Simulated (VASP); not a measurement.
Crystal: Y2Ge3.

```
Y Ge
1.0
     4.39243    0.00000    0.00000
    -2.19621    3.80395    0.00000
     0.00000    0.00000    7.10729
Y Ge
2 3
Direct
  0.00000 0.00000 0.27007
  0.00000 0.00000 0.72993
  0.66667 0.33333 0.00000
  0.66667 0.33333 0.50000
  0.33333 0.66667 0.00000
```

Base run:

* Program: VASP 6.6.1
* Functional: r2SCAN
* Potentials or basis: VASP PAW PBE potentials, release 64 (Y_sv, Ge_d)
* Cutoff: 520 eV
* k mesh: 7 × 7 × 4
* Occupations: fermi-dirac, width 0.05 eV
* Spin: no spin polarisation

Its results: band gap on the k mesh zero (bands 32 and 33 overlap by 1.43 eV); pressure -0.6 GPa; largest force 0.136 eV/Å.

The run is repeated on the same cell with these changes: hubbard terms from none to Y d U = 1.0 eV. What comes out?

Band gap on the k mesh zero (bands 32 and 33 overlap by 1.50 eV); pressure 0.6 GPa; largest force 0.164 eV/Å.

Caveats: the PAW data sets were made with another functional, which shifts forces and pressure a little; U without spin polarisation on a metal has little footing (at least some runs); the U is typed as a test and isn't derived for this compound (at least some runs).

Wall time of the runs with 5 atoms in the input: r2SCAN single point, 4.4 min; r2SCAN+U single point, 4.8 min. They ran on one MPI rank of Intel Xeon 6975P-C (Granite Rapids). Launch command: `mpirun -np 1 vasp_std > vasp.out`. Each time covers all that its run computed. The hosts were shared, so the times are rough.
